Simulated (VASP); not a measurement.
The system is Mg3Zn5S8.

```
Zn Mg S
1.0
    10.93694    0.00000    0.00000
     0.00000   10.93694    0.00000
     0.00000    0.00000   10.93694
Zn Mg S
20 12 32
Cartesian
  0.0075 0.0335 0.0114
  10.9262 5.4740 0.0177
  10.9306 5.4438 5.4960
  5.5015 5.4851 0.0002
  5.4874 5.4668 5.4416
  2.7350 2.7033 0.0105
  2.6991 2.7472 5.4686
  8.2047 2.7145 10.8905
  8.1944 2.7310 5.4621
  8.2026 8.1853 10.9300
  2.7388 5.4920 2.7520
  2.7244 5.4756 8.1702
  8.1838 10.9334 2.7411
  8.1872 10.9174 8.1743
  8.2323 5.4923 2.7334
  8.2006 5.4843 8.2015
  10.9240 2.7281 2.7301
  10.9253 2.7156 8.1594
  5.5021 2.7453 2.7170
  5.4646 2.7493 8.2104
  10.9333 10.9205 5.4491
  5.5052 0.0239 0.0345
  5.4589 0.0190 5.4492
  2.7281 8.1942 0.0019
  2.7254 8.2090 5.4622
  8.1862 8.2100 5.4634
  2.6947 0.0252 2.7292
  2.7553 10.9149 8.2022
  0.0229 8.1995 2.7480
  0.0167 8.2034 8.1907
  5.4870 8.1965 2.7418
  5.4660 8.2153 8.2194
  1.3682 1.3378 1.3384
  1.3601 1.3645 6.8781
  1.3502 6.7950 1.3658
  1.3802 6.8573 6.8462
  6.8313 1.3868 1.3516
  6.8456 1.3349 6.8134
  6.8313 6.8395 1.3532
  6.8203 6.8106 6.8143
  4.0775 4.0946 1.3755
  4.0932 4.1216 6.8301
  4.1245 9.5983 1.3690
  4.1053 9.5893 6.8568
  9.5552 4.0631 1.3467
  9.5740 4.1233 6.8152
  9.5427 9.5461 1.3915
  9.5549 9.6252 6.8609
  4.1490 1.3876 4.0865
  4.0892 1.3399 9.5519
  4.1020 6.7962 4.1225
  4.1121 6.8421 9.5313
  9.5608 1.3669 4.0929
  9.5833 1.3632 9.5639
  9.5569 6.7997 4.0842
  9.5166 6.8497 9.5499
  1.3441 4.0920 4.1175
  1.3950 4.1058 9.5575
  1.3091 9.5534 4.1077
  1.3429 9.5966 9.5640
  6.8460 4.0815 4.1161
  6.8239 4.1243 9.5304
  6.8666 9.5815 4.1156
  6.8611 9.5867 9.5742
```

| Quantity | Value |
| --- | --- |
| Program | VASP 6.6.1 |
| Task | relaxation of volume and atoms at fixed shape |
| Functional | PBEsol |
| Potentials or basis | VASP PAW PBE potentials, release 64 (Zn, Mg, S) |
| Cutoff | 600 eV |
| k mesh | 1 × 1 × 1, shifted |
| Occupations | fermi-dirac, width 0.05 eV |
| Spin | no spin polarisation |

At the start: pressure 0.2 GPa; volume 20.44 Å³/atom.

Question: How do energy, volume and symmetry change on relaxing?

Answer: Over 12 steps the energy falls by 20.4 meV/atom and the volume is 20.43 Å³/atom (-0.1 %); space group P1 (No. 1, to 0.1 Å) before and after.

The path:
| step | energy change (eV) | largest force (eV/Å) | pressure (GPa) | volume (Å³) |
| --- | --- | --- | --- | --- |
| 1 | 0.0000 | 1.1538 | 0.16 | 1308.24 |
| 2 | -0.6732 | 0.5720 | -0.19 | 1312.13 |
| 3 | -0.8755 | 0.6345 | -0.40 | 1315.84 |
| 4 | -1.1004 | 0.3824 | 0.12 | 1305.58 |
| 5 | -1.1838 | 0.3618 | 0.76 | 1294.21 |
| 6 | -1.2742 | 0.2170 | -0.30 | 1313.34 |
| 7 | -1.2751 | 0.2293 | -0.20 | 1311.54 |
| 8 | -1.2991 | 0.0692 | -0.02 | 1308.01 |
| 9 | -1.3001 | 0.0760 | 0.04 | 1307.08 |
| 10 | -1.3034 | 0.0339 | -0.01 | 1307.95 |
| 11 | -1.3040 | 0.0320 | -0.03 | 1308.42 |
| 12 | -1.3050 | 0.0270 | 0.03 | 1307.29 |

Final structure:
```
Zn Mg S
1.0
    10.93428    0.00000    0.00000
     0.00000   10.93428    0.00000
     0.00000    0.00000   10.93428
Zn Mg S
20 12 32
Direct
  0.99437 0.00588 0.99993
  0.99809 0.49413 0.99920
  0.99953 0.49261 0.50023
  0.50170 0.49466 0.99943
  0.50050 0.49246 0.49928
  0.24818 0.25509 0.99949
  0.24951 0.25662 0.49952
  0.75133 0.25244 0.99852
  0.75016 0.25369 0.49980
  0.75166 0.74764 0.99984
  0.24957 0.49235 0.24959
  0.24979 0.49307 0.74982
  0.75123 0.00611 0.24638
  0.75120 0.00574 0.75297
  0.75063 0.49426 0.24745
  0.74971 0.49468 0.75120
  0.99758 0.25377 0.24740
  0.99832 0.25370 0.75104
  0.50209 0.25603 0.24892
  0.50122 0.25525 0.74999
  0.99629 0.00734 0.49965
  0.50501 0.00587 0.00062
  0.50317 0.00777 0.49930
  0.24844 0.74447 0.00044
  0.24998 0.74319 0.49980
  0.75037 0.74617 0.49958
  0.24756 0.00736 0.24812
  0.24831 0.00681 0.75223
  0.99649 0.74554 0.24637
  0.99637 0.74668 0.75349
  0.50360 0.74465 0.24822
  0.50366 0.74495 0.75166
  0.11803 0.13360 0.11869
  0.12420 0.13819 0.62424
  0.12379 0.61103 0.12492
  0.12269 0.61284 0.62691
  0.63033 0.13516 0.12880
  0.63073 0.13363 0.63105
  0.63087 0.61694 0.11900
  0.62533 0.61174 0.62385
  0.37563 0.37426 0.12394
  0.37553 0.37410 0.62485
  0.37585 0.87570 0.12440
  0.37620 0.87586 0.62564
  0.87426 0.37386 0.12289
  0.87423 0.37396 0.62589
  0.86999 0.88020 0.12028
  0.87015 0.88008 0.62956
  0.37502 0.13890 0.37398
  0.37668 0.13770 0.87638
  0.37644 0.61154 0.37335
  0.37499 0.61248 0.87467
  0.86991 0.13386 0.36908
  0.87464 0.12976 0.87448
  0.87489 0.61195 0.37463
  0.86980 0.61633 0.88005
  0.12315 0.37305 0.37348
  0.12331 0.37468 0.87445
  0.12264 0.87495 0.37463
  0.11906 0.88017 0.88117
  0.62634 0.37487 0.37437
  0.62599 0.37360 0.87545
  0.63073 0.88049 0.36930
  0.63443 0.87557 0.87550
```

Caveat: the PAW data sets were made with another functional, which shifts forces and pressure a little.

Run time: the PBEsol cell relaxation behind this (64 atoms in its input) needed 43 min on one NVIDIA H100 GPU, with one MPI rank of AMD EPYC 7R13 (Zen 3). The command was `mpirun -np 1 vasp_std > vasp.out`. The host and GPU were shared with other jobs.
